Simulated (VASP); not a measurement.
# SiNi (Pnma) in VASP: notebook

SiNi is run at these levels: PBE; tasks: single point.

Everything below comes from runs of VASP 6.6.1. Logs are shortened: lines on timing, memory, paths and dates and some standing lists are left out, and cuts for length are marked.

## 1. The cell of the first run

The structure is orthorhombic, space group Pnma (No. 62). The conventional cell has a = 5.173 Å, b = 3.338 Å, c = 5.605 Å, α = 90.00°, β = 90.00°, γ = 90.00°. Within 3.0 Å of Si (site symmetry m) lie 6 Ni at 2.28 to 2.40 Å and 2 Si at 2.66 Å. Within 3.0 Å of Ni (site symmetry m) lie 6 Si at 2.28 to 2.40 Å and 4 Ni at 2.68 to 2.69 Å.

## 2. Single point, PBE, collinear spin, ferromagnetic start

File INCAR:

```
SYSTEM = SiNi
ALGO     = Normal         ! electronic algorithm
EDIFF    = 1E-6           ! SCF threshold, eV
ENCUT    = 520            ! plane-wave cutoff, eV
GGA      = PE             ! functional
ISIF     = 2              ! what is computed and relaxed
ISMEAR   = -1             ! smearing method
ISPIN    = 2              ! spin polarisation
KPAR     = 4            
LASPH    = .TRUE.         ! aspherical terms in the spheres
LCHARG   = .FALSE.        ! write CHGCAR
LMAXMIX  = 4              ! l up to which the mixer works
LORBIT   = 11             ! projections on sites
LREAL    = .FALSE.        ! projectors in reciprocal space
LWAVE    = .FALSE.        ! write WAVECAR
MAGMOM   = 0 0 0 0 1.5 1.5 1.5 1.5 ! initial moments
NBANDS   = 42             ! bands
NELM     = 150            ! most SCF steps
PREC     = Accurate       ! precision mode
SIGMA    = 0.05           ! smearing width, eV
```

File KPOINTS:

```
k-points
0
G
  9 14 9
  0 0 0
```

File POSCAR:

```
SiNi
1.0
    5.1731000000      0.0000000000      0.0000000000
    0.0000000000      3.3381000000      0.0000000000
    0.0000000000      0.0000000000      5.6049000000
Si Ni
4 4
Direct
    0.3212568297      0.7500000000      0.0826272414
    0.1787431703      0.2500000000      0.5826272414
    0.8212568297      0.7500000000      0.4173727586
    0.6787431703      0.2500000000      0.9173727586
    0.0079832102      0.2500000000      0.1876167360
    0.4920167898      0.7500000000      0.6876167360
    0.5079832102      0.2500000000      0.3123832640
    0.9920167898      0.7500000000      0.8123832640
```

Potentials or basis: VASP PAW PBE potentials, release 64 (Si, Ni).

The run is started by

```console
> cat potpaw_PBE.64/Si/POTCAR potpaw_PBE.64/Ni/POTCAR > POTCAR
> mpirun -np 4 vasp_std > vasp.out
```

OUTCAR:

```text
SYSTEM = SiNi
   EDIFF = 1E-6
   ENCUT = 520
   GGA = PE
   ISIF = 2
   ISMEAR = -1
   ISPIN = 2
   LASPH = .TRUE.
   LORBIT = 11
   LREAL = .FALSE.
   NELM = 150
   PREC = Accurate

 ion  position               nearest neighbor table
   1  0.321  0.750  0.083-   8 2.28   7 2.32   7 2.32   6 2.38   5 2.40   5 2.40   4 2.66   4 2.66

   2  0.179  0.250  0.583-   7 2.28   8 2.32   8 2.32   5 2.38   6 2.40   6 2.40   3 2.66   3 2.66

   3  0.821  0.750  0.417-   6 2.28   5 2.32   5 2.32   8 2.38   7 2.40   7 2.40   2 2.66   2 2.66

   4  0.679  0.250  0.917-   5 2.28   6 2.32   6 2.32   7 2.38   8 2.40   8 2.40   1 2.66   1 2.66

   5  0.008  0.250  0.188-   4 2.28   3 2.32   3 2.32   2 2.38   1 2.40   1 2.40   7 2.68   7 2.68
                             8 2.69   8 2.69
   6  0.492  0.750  0.688-   3 2.28   4 2.32   4 2.32   1 2.38   2 2.40   2 2.40   8 2.68   8 2.68
                             7 2.69   7 2.69
   7  0.508  0.250  0.312-   2 2.28   1 2.32   1 2.32   4 2.38   3 2.40   3 2.40   5 2.68   5 2.68
                             6 2.69   6 2.69
   8  0.992  0.750  0.812-   1 2.28   2 2.32   2 2.32   3 2.38   4 2.40   4 2.40   6 2.68   6 2.68
                             5 2.69   5 2.69

  LATTYP: Found a simple orthorhombic cell.
 ALAT       =     3.3381000000
 B/A-ratio  =     1.5497139091
 C/A-ratio  =     1.6790689314

  Lattice vectors:

 A1 = (   0.0000000000,  -3.3381000000,   0.0000000000)
 A2 = (   5.1731000000,   0.0000000000,   0.0000000000)
 A3 = (   0.0000000000,   0.0000000000,   5.6049000000)

Analysis of symmetry for initial positions (statically):
=====================================================================
 Subroutine PRICEL returns:
 Original cell was already a primitive cell.

 Routine SETGRP: Setting up the symmetry group for a
 simple orthorhombic supercell.

 Subroutine GETGRP returns: Found  8 space group operations
 (whereof  2 operations were pure point group operations)
 out of a pool of  8 trial point group operations.

The static configuration has the point symmetry S_2 .
 The point group associated with its full space group is D_2h.

Analysis of symmetry for dynamics (positions and initial velocities):
=====================================================================
 Subroutine PRICEL returns:
 Original cell was already a primitive cell.

 Routine SETGRP: Setting up the symmetry group for a
 simple orthorhombic supercell.

 Subroutine GETGRP returns: Found  8 space group operations
 (whereof  2 operations were pure point group operations)
 out of a pool of  8 trial point group operations.

The dynamic configuration has the point symmetry S_2 .
[... 173 lines left out ...]
  free energy    TOTEN  =       -47.59540223 eV

  energy without entropy =      -47.57550607  energy(sigma->0) =      -47.58545415

 E-fermi :  10.4509     XC(G=0): -12.2177

 val. band max:       10.4506196924   @ k =   0.3333   0.0714   0.4444
 cond. band min:      10.4514275975   @ k =   0.2222   0.0000   0.4444
 fundamental gap:      0.0008079051
 Fermi energy:        10.4508839911

 spin component 1

 k-point     1 :       0.0000    0.0000    0.0000
  band No.  band energies     occupation
      1      -2.5629      1.00000
      2       0.7424      1.00000
      3       2.0985      1.00000
      4       2.5957      1.00000
      5       3.9288      1.00000
      6       4.3965      1.00000
[... 1021 lines left out ...]
     39      18.0552      0.00000
     40      18.6411      0.00000

 [... further k-points ...]

 spin component 2

 k-point     1 :       0.0000    0.0000    0.0000
  band No.  band energies     occupation
      1      -2.5630      1.00000
      2       0.7424      1.00000
      3       2.0985      1.00000
      4       2.5956      1.00000
      5       3.9288      1.00000
      6       4.3965      1.00000
[... 1021 lines left out ...]
     39      18.0551      0.00000
     40      18.6410      0.00000

 [... further k-points ...]

 [bands above 40 left out]

------------------------ aborting loop because EDIFF is reached ----------------------------------------

  FORCE on cell =-STRESS in cart. coord.  units (eV):
  Direction    XX          YY          ZZ          XY          YZ          ZX
  --------------------------------------------------------------------------------------
  -------------------------------------------------------------------------------------
  Total        1.2211684      1.0927193      1.0819980      0.0000000      0.0000000      0.0000000
  in kB       20.2147349     18.0884404     17.9109639      0.0000000      0.0000000      0.0000000
  external PRESSURE =      18.7380464 kB  Pullay stress =       0.0000000 kB

 VOLUME and BASIS-vectors are now :
 -----------------------------------------------------------------------------
  energy-cutoff  :      520.00
  volume of cell :       96.79
      direct lattice vectors                 reciprocal lattice vectors
     5.173100000  0.000000000  0.000000000     0.193307688  0.000000000  0.000000000
     0.000000000  3.338100000  0.000000000     0.000000000  0.299571613  0.000000000
     0.000000000  0.000000000  5.604900000     0.000000000  0.000000000  0.178415315

 POSITION                                       TOTAL-FORCE (eV/Angst)
 -----------------------------------------------------------------------------------
      1.66189      2.50357      0.46312         0.000731     -0.000000      0.017697
      0.92466      0.83452      3.26557        -0.000731     -0.000000      0.017697
      4.24844      2.50357      2.33933         0.000731     -0.000000     -0.017697
      3.51121      0.83452      5.14178        -0.000731     -0.000000     -0.017697
      0.04130      0.83452      1.05157         0.030010     -0.000000      0.011000
      2.54525      2.50357      3.85402        -0.030010     -0.000000      0.011000
      2.62785      0.83452      1.75088         0.030010      0.000000     -0.011000
      5.13180      2.50357      4.55333        -0.030010     -0.000000     -0.011000
 -----------------------------------------------------------------------------------
    total drift:                               -0.000000     -0.000000      0.000000

  FREE ENERGIE OF THE ION-ELECTRON SYSTEM (eV)
  ---------------------------------------------------
  free  energy   TOTEN  =       -47.5954022297 eV

  energy  without entropy=      -47.5755060677  energy(sigma->0) =      -47.58545415

 total charge

# of ion       s       p       d       tot
------------------------------------------
    1        0.761   0.854   0.000   1.615
    2        0.761   0.854   0.000   1.615
    3        0.761   0.854   0.000   1.615
    4        0.761   0.854   0.000   1.615
    5        0.498   0.640   8.447   9.585
    6        0.498   0.640   8.447   9.585
    7        0.498   0.640   8.447   9.585
    8        0.498   0.640   8.447   9.585
--------------------------------------------------
tot          5.040   5.973  33.787  44.799

 magnetization (x)

# of ion       s       p       d       tot
------------------------------------------
    1        0.000  -0.000   0.000  -0.000
    2        0.000  -0.000   0.000  -0.000
    3        0.000  -0.000   0.000  -0.000
    4        0.000  -0.000   0.000  -0.000
    5        0.000  -0.000   0.000   0.000
    6        0.000  -0.000   0.000   0.000
    7        0.000  -0.000   0.000   0.000
    8        0.000  -0.000   0.000   0.000
--------------------------------------------------
tot          0.000  -0.000   0.000   0.000
```

OSZICAR:

```text
N       E                     dE             d eps       ncg     rms          rms(c)
DAV:   1     0.373074811737E+03    0.37307E+03   -0.23424E+04 33600   0.155E+03
DAV:   2    -0.201080189318E+02   -0.39318E+03   -0.37123E+03 33662   0.341E+02
DAV:   3    -0.526731192150E+02   -0.32565E+02   -0.31033E+02 37872   0.114E+02
DAV:   4    -0.536937996577E+02   -0.10207E+01   -0.10135E+01 40542   0.187E+01
DAV:   5    -0.537254271022E+02   -0.31627E-01   -0.31604E-01 41434   0.313E+00    0.309E+01
DAV:   6    -0.647430800804E+02   -0.11018E+02   -0.10471E+02 39504   0.157E+02    0.389E+01
DAV:   7    -0.475547723819E+02    0.17188E+02   -0.40017E+01 40126   0.992E+01    0.599E+00
DAV:   8    -0.477021442099E+02   -0.14737E+00   -0.50050E+00 49066   0.174E+01    0.397E+00
DAV:   9    -0.475964449605E+02    0.10570E+00   -0.51080E-01 43012   0.874E+00    0.104E+00
DAV:  10    -0.475970202062E+02   -0.57525E-03   -0.20505E-02 45260   0.153E+00    0.616E-01
DAV:  11    -0.475957061152E+02    0.13141E-02   -0.21133E-03 41930   0.346E-01    0.351E-01
DAV:  12    -0.475954086827E+02    0.29743E-03   -0.11408E-03 42452   0.446E-01    0.157E-01
DAV:  13    -0.475954269033E+02   -0.18221E-04   -0.14595E-04 44348   0.142E-01    0.726E-02
DAV:  14    -0.475954060169E+02    0.20886E-04   -0.35290E-05 47402   0.743E-02    0.288E-02
DAV:  15    -0.475954028897E+02    0.31272E-05   -0.97956E-06 49746   0.236E-02    0.892E-03
DAV:  16    -0.475954022297E+02    0.66009E-06   -0.65757E-07 18888   0.736E-03
   1 F= -.47595402E+02 E0= -.47585454E+02  d E =-.198962E-01  mag=    -0.0002
```

stdout:

```text
POSCAR found type information on POSCAR SiNi
 POSCAR found :  2 types and       8 ions
 scaLAPACK will be used
 LDA part: xc-table for (Slater+PW92), standard interpolation
 POSCAR, INCAR and KPOINTS ok, starting setup
 FFT: planning ... GRIDC
 FFT: planning ... GRID_SOFT
 FFT: planning ... GRID
 WAVECAR not read
 entering main loop
```

Wall time 3.3 min (4 MPI ranks of Intel Xeon 6975P-C (Granite Rapids), shared host); peak memory 1 GiB.

Results:

```
Free energy                                           : -47.5954 eV
Pressure                                              : 1.9 GPa
Largest force                                         : 0.032 eV/Å
Band gap on the k mesh                                : zero (filled and empty bands overlap)
Net moment                                            : 0.00 μB per cell
Valence electrons inside the program's atomic spheres : Si 1.61; Ni 9.59
```

Forces in eV/Å, atoms in the order of the input:
```
Si   0.001  0.000  0.018
Si  -0.001  0.000  0.018
Si   0.001  0.000 -0.018
Si  -0.001  0.000 -0.018
Ni   0.030  0.000  0.011
Ni  -0.030  0.000  0.011
Ni   0.030  0.000 -0.011
Ni  -0.030  0.000 -0.011
```

Caveat: the moments typed at the start vanished in this run.

## 3. Single point, PBE, collinear spin, ferromagnetic start (12.34 Å³/atom)

This run uses another cell than the first one, of 12.34 Å³/atom.

INCAR, as its differences from that of step 2:

```diff
@@ -9,8 +9,8 @@
 KPAR     = 4            
-LASPH    = .TRUE.         ! aspherical terms in the spheres
-LCHARG   = .FALSE.        ! write CHGCAR
+LASPH    = .True.         ! aspherical terms in the spheres
+LCHARG   = .False.        ! write CHGCAR
 LMAXMIX  = 4              ! l up to which the mixer works
 LORBIT   = 11             ! projections on sites
-LREAL    = .FALSE.        ! projectors in reciprocal space
-LWAVE    = .FALSE.        ! write WAVECAR
+LREAL    = .False.        ! projectors in reciprocal space
+LWAVE    = .False.        ! write WAVECAR
 MAGMOM   = 0 0 0 0 1.5 1.5 1.5 1.5 ! initial moments
```

File KPOINTS:

```
k-points
0
Gamma
  9 14 9
  0 0 0
```

File POSCAR:

```
SiNi
1.0
    5.2073599388      0.0000000000      0.0000000000
    0.0000000000      3.3602072668      0.0000000000
    0.0000000000      0.0000000000      5.6420196248
Si Ni
4 4
Direct
    0.3203380383      0.7500000000      0.0825727253
    0.1796619617      0.2500000000      0.5825727253
    0.8203380383      0.7500000000      0.4174272747
    0.6796619617      0.2500000000      0.9174272747
    0.0075962047      0.2500000000      0.1886164809
    0.4924037953      0.7500000000      0.6886164809
    0.5075962047      0.2500000000      0.3113835191
    0.9924037953      0.7500000000      0.8113835191
```

Potentials or basis: VASP PAW PBE potentials, release 64 (Si, Ni).

The run is started by

```console
> cat potpaw_PBE.64/Si/POTCAR potpaw_PBE.64/Ni/POTCAR > POTCAR
> mpirun -np 4 vasp_std > vasp.out
```

It took 3.3 min on 4 MPI ranks of Intel Xeon 6975P-C (Granite Rapids), shared host; peak memory 1.1 GiB.

Results (log left out):

| Quantity | Value |
| --- | --- |
| Free energy | -47.5972 eV |
| Pressure | -1.4 GPa |
| Largest force | 0.011 eV/Å |
| Band gap on the k mesh | zero (filled and empty bands overlap) |
| Net moment | 0.00 μB per cell |
| Valence electrons inside the program's atomic spheres | Si 1.60; Ni 9.54 |

Forces in eV/Å, atoms in the order of the input:
```
Si   0.000  0.000  0.002
Si   0.000  0.000  0.002
Si   0.000  0.000 -0.002
Si   0.000  0.000 -0.002
Ni   0.011  0.000 -0.001
Ni  -0.011  0.000 -0.001
Ni   0.011  0.000  0.001
Ni  -0.011  0.000  0.001
```

Stress tensor (GPa, compression positive):
```
-1.47  0.00  0.00
 0.00 -1.50  0.00
 0.00  0.00 -1.35
```

Levels at points of the mesh, in eV from the Fermi level:
Spin up:
| k point | band 26 | band 27 | band 28 | band 29 | band 30 | band 31 |
| --- | --- | --- | --- | --- | --- | --- |
| (0.00, 0.00, 0.00) | -1.17 | -0.98 | -0.95 | 0.55 | 1.15 | 3.37 |
| (0.00, 0.50, 0.00) | -1.82 | -1.40 | -1.40 | -0.62 | -0.62 | 1.95 |
Spin down:
```tsv
k point	band 24	band 25	band 26	band 27	band 28	band 29	band 30	band 31	band 32	band 33
(0.00, 0.00, 0.00)	-1.92	-1.84	-1.17	-0.98	-0.95	0.55	1.15	3.37	3.96	4.13
(0.00, 0.50, 0.00)	-2.04	-1.82	-1.82	-1.40	-1.40	-0.62	-0.62	1.95	1.95	2.45
```

Caveat: the moments typed at the start vanished in this run.

## 4. Single point, PBE, collinear spin, ferromagnetic start (11.37 Å³/atom)

This run uses another cell than the first one, of 11.37 Å³/atom.

File INCAR:

```
  PREC = Accurate
  ENCUT = 520
  EDIFF = 1E-7
  ISMEAR = -1
  SIGMA = 0.05
  LREAL = F
  LASPH = T
  NELM = 150
  ALGO = Normal
  ISIF = 2
  LWAVE = F
  LCHARG = F
  ISPIN = 2
  MAGMOM = 0 0 0 0 1.5 1.5 1.5 1.5
  LORBIT = 11
  LMAXMIX = 4
  GGA = PE
  NBANDS = 42
  KPAR = 4
```

File KPOINTS:

```
Automatic mesh
0
Gamma
  9 14 9
```

File POSCAR:

```
SiNi
1.0
    5.0674968990      0.0000000000      0.0000000000
    0.0000000000      3.2699563895      0.0000000000
    0.0000000000      0.0000000000      5.4904821807
Si Ni
4 4
Direct
    0.3237879874      0.7500000000      0.0837609683
    0.1762120126      0.2500000000      0.5837609683
    0.8237879874      0.7500000000      0.4162390317
    0.6762120126      0.2500000000      0.9162390317
    0.0104948363      0.2500000000      0.1853029673
    0.4895051637      0.7500000000      0.6853029673
    0.5104948363      0.2500000000      0.3146970327
    0.9895051637      0.7500000000      0.8146970327
```

The run is started by

```console
> cat potpaw_PBE.64/Si/POTCAR potpaw_PBE.64/Ni/POTCAR > POTCAR
> mpirun -np 4 vasp_std > vasp.out
```

Run time: 6.9 min. Hardware: 4 MPI ranks of Intel Xeon Platinum 8259CL at 2.50GHz (Skylake/Cascade Lake), shared host; peak memory 0.97 GiB.

Results (log left out):

```yaml
Free_energy: -47.3169 eV
Pressure: 14.3 GPa
Largest_force: 0.015 eV/Å
Band_gap_on_the_k_mesh: zero (filled and empty bands overlap)
Net_moment: 0.00 μB per cell
Valence_electrons_inside_the_program's_atomic_spheres: Si 1.65; Ni 9.72
```

Forces on the atoms (eV/Å):
```
Si  -0.006  0.000  0.008
Si   0.006  0.000  0.008
Si  -0.006  0.000 -0.008
Si   0.006  0.000 -0.008
Ni   0.014  0.000 -0.005
Ni  -0.014  0.000 -0.005
Ni   0.014  0.000  0.005
Ni  -0.014  0.000  0.005
```

Stress tensor (GPa, compression positive):
```
14.81  0.00  0.00
 0.00 14.74  0.00
 0.00  0.00 13.31
```

Levels at points of the mesh, in eV from the Fermi level:
Spin up:
```
           k point  band 26  band 27  band 28  band 29  band 30  band 31
(0.00, 0.00, 0.00)    -1.26    -1.09    -1.05     0.53     1.36     3.42
(0.00, 0.50, 0.00)    -2.04    -1.53    -1.53    -0.67    -0.67     2.09
```
Spin down:
| k point | band 26 | band 27 | band 28 | band 29 | band 30 | band 31 |
| --- | --- | --- | --- | --- | --- | --- |
| (0.00, 0.00, 0.00) | -1.26 | -1.09 | -1.05 | 0.53 | 1.36 | 3.42 |
| (0.00, 0.50, 0.00) | -2.04 | -1.53 | -1.53 | -0.67 | -0.67 | 2.09 |

Caveat: the cell stands under pressure; the moments typed at the start vanished in this run.

## 5. Single point, PBE, collinear spin, ferromagnetic start (11.61 Å³/atom)

This run uses another cell than the first one, of 11.61 Å³/atom.

File INCAR:

```
  ALGO = Normal
  EDIFF = 1E-6
  ENCUT = 520
  GGA = PE
  ISIF = 2
  ISMEAR = -1
  ISPIN = 2
  KPAR = 4
  LASPH = True
  LCHARG = True
  LMAXMIX = 4
  LORBIT = 11
  LREAL = False
  LVHAR = True
  LWAVE = False
  MAGMOM = 0 0 0 0 1.5 1.5 1.5 1.5
  NBANDS = 42
  NELM = 150
  PREC = Accurate
  SIGMA = 0.05
```

File KPOINTS:

```
k-points
0
Gamma
  9 14 9
```

File POSCAR:

```
SiNi
1.0
    5.1031846727      0.0000000000      0.0000000000
    0.0000000000      3.2929850101      0.0000000000
    0.0000000000      0.0000000000      5.5291488222
Si Ni
4 4
Direct
    0.3229445712      0.7500000000      0.0834600269
    0.1770554288      0.2500000000      0.5834600269
    0.8229445712      0.7500000000      0.4165399731
    0.6770554288      0.2500000000      0.9165399731
    0.0097949239      0.2500000000      0.1861026914
    0.4902050761      0.7500000000      0.6861026914
    0.5097949239      0.2500000000      0.3138973086
    0.9902050761      0.7500000000      0.8138973086
```

The run is started by

```console
> cat potpaw_PBE.64/Si/POTCAR potpaw_PBE.64/Ni/POTCAR > POTCAR
> mpirun -np 4 vasp_std > vasp.out
```

Run time: 5.1 min. Hardware: 4 MPI ranks of Intel Xeon Platinum 8259CL at 2.50GHz (Skylake/Cascade Lake), shared host; peak memory 0.98 GiB.

Results (log left out):

```yaml
Free_energy: -47.4609 eV
Pressure: 9.7 GPa
Largest_force: 0.014 eV/Å
Band_gap_on_the_k_mesh: zero (filled and empty bands overlap)
Net_moment: 0.00 μB per cell
Valence_electrons_inside_the_program's_atomic_spheres: Si 1.64; Ni 9.67
```

Forces on the atoms (eV/Å):
```
Si  -0.005  0.000  0.006
Si   0.005  0.000  0.006
Si  -0.005  0.000 -0.006
Si   0.005  0.000 -0.006
Ni   0.014  0.000 -0.004
Ni  -0.014  0.000 -0.004
Ni   0.014  0.000  0.004
Ni  -0.014  0.000  0.004
```

Stress tensor (GPa, compression positive):
```
10.07  0.00  0.00
 0.00  9.97  0.00
 0.00  0.00  9.03
```

Levels at points of the mesh, in eV from the Fermi level:
Spin up:
```tsv
k point	band 24	band 25	band 26	band 27	band 28	band 29	band 30	band 31	band 32	band 33
(0.00, 0.00, 0.00)	-2.08	-1.91	-1.23	-1.06	-1.03	0.53	1.31	3.41	4.17	4.26
(0.00, 0.50, 0.00)	-2.21	-1.98	-1.98	-1.50	-1.50	-0.66	-0.66	2.06	2.06	2.66
```
Spin down:
| k point | band 24 | band 25 | band 26 | band 27 | band 28 | band 29 | band 30 | band 31 | band 32 | band 33 |
| --- | --- | --- | --- | --- | --- | --- | --- | --- | --- | --- |
| (0.00, 0.00, 0.00) | -2.08 | -1.91 | -1.23 | -1.06 | -1.03 | 0.53 | 1.31 | 3.41 | 4.17 | 4.26 |
| (0.00, 0.50, 0.00) | -2.21 | -1.98 | -1.98 | -1.50 | -1.50 | -0.66 | -0.66 | 2.06 | 2.06 | 2.66 |

Caveat: the cell stands under pressure; the moments typed at the start vanished in this run.
